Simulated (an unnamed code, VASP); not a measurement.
# SiC in VASP and in the unnamed code

The input INCAR:

```
PREC = Accurate ; ENCUT = 520
EDIFF = 1E-7 ; ISMEAR = 0
SIGMA = 0.05 ; LREAL = F
LASPH = T ; NELM = 100
ALGO = Normal ; ISIF = 2
LWAVE = F ; LCHARG = F
GGA = CA ; NBANDS = 16
```

Contents of KPOINTS:

```
Automatic mesh
0
Gamma
  12 12 6
```

The input POSCAR:

```
SiC
1.0
    2.9787958993      0.0000000000      0.0000000000
   -1.4893979497      2.5797129215      0.0000000000
    0.0000000000      0.0000000000      5.2802136111
Si C
2 2
Direct
    0.3333333333      0.6666666667      0.0046041256
    0.6666666667      0.3333333333      0.5046041256
    0.3333333333      0.6666666667      0.3654442382
    0.6666666667      0.3333333333      0.8654442382
```

Input for the unnamed code:

```yaml
crystal:
  lattice:
    - [2.9787958993, 0.0, 0.0]
    - [-1.4893979497, 2.5797129215, 0.0]
    - [0.0, 0.0, 5.2802136111]
  atoms:
    - { symbol: Si, position: [0.3333333333, 0.6666666667, 0.0046041256] }
    - { symbol: Si, position: [0.6666666667, 0.3333333333, 0.5046041256] }
    - { symbol: C, position: [0.3333333333, 0.6666666667, 0.3654442382] }
    - { symbol: C, position: [0.6666666667, 0.3333333333, 0.8654442382] }
basis:
  ecutwfc: 520.0
kpoints:
  mp_grid: { grid: [12, 12, 6] }
hamiltonian:
  xc: lda
  pseudopotentials: { kind: paw, paw: { folder: soft_1 } }
scf:
  occupations: { method: gaussian, width: 0.05 }
output:
  forces: true
  stress: true
  eigenvalues: true
  write_density: true
  write_potential: true
  elf: true
  volumetric_format: npy
```

Alike in both runs: task single point; functional LDA; k mesh 12 × 12 × 6; occupations gaussian, width 0.05 eV; no spin polarisation.

|  | VASP | unnamed code |
| --- | --- | --- |
| version | VASP 6.6.1 | unnamed code |
| potentials or method | VASP PAW LDA potentials, release 64 (Si, C), cutoff 520 eV | scalar-relativistic, plane waves, PAW |
| valence electrons in the cell | 16 | 16 |

The unnamed code gave:

```
gap on the k mesh at the Fermi level (eV)                     : 1.20
least direct gap on the mesh (eV)                             : 4.02
pressure (GPa)                                                : -0.2
traceless stress, the component that is largest in VASP (GPa) : -24.88
rms of the force components (eV/Å)                            : 0.453
```

Which values does VASP return?

gap on the k mesh at the Fermi level (eV): 1.18; least direct gap on the mesh (eV): 4.01; pressure (GPa): 0.3; traceless stress, the component that is largest in VASP (GPa): -24.99; rms of the force components (eV/Å): 0.450.

LDA's correlation is that of Perdew and Zunger in VASP and of Perdew and Wang (1992) in the unnamed code. Atom by atom the forces differ by 0.002 eV/Å (rms over components).

Run times:

- unnamed code: 13 s of wall time on 1 thread of an Arm Neoverse N1, started by `dft run input.yaml --threads 1 --pin off --max-ram 2048MiB --backend cpu --events-out ev --progress --plain --runs-dir out`.

Each time is that of a single run on a host shared with other jobs, which can slow it. A time includes anything else that the run computed. The unnamed code was a development build. These times show the scale of the cost.
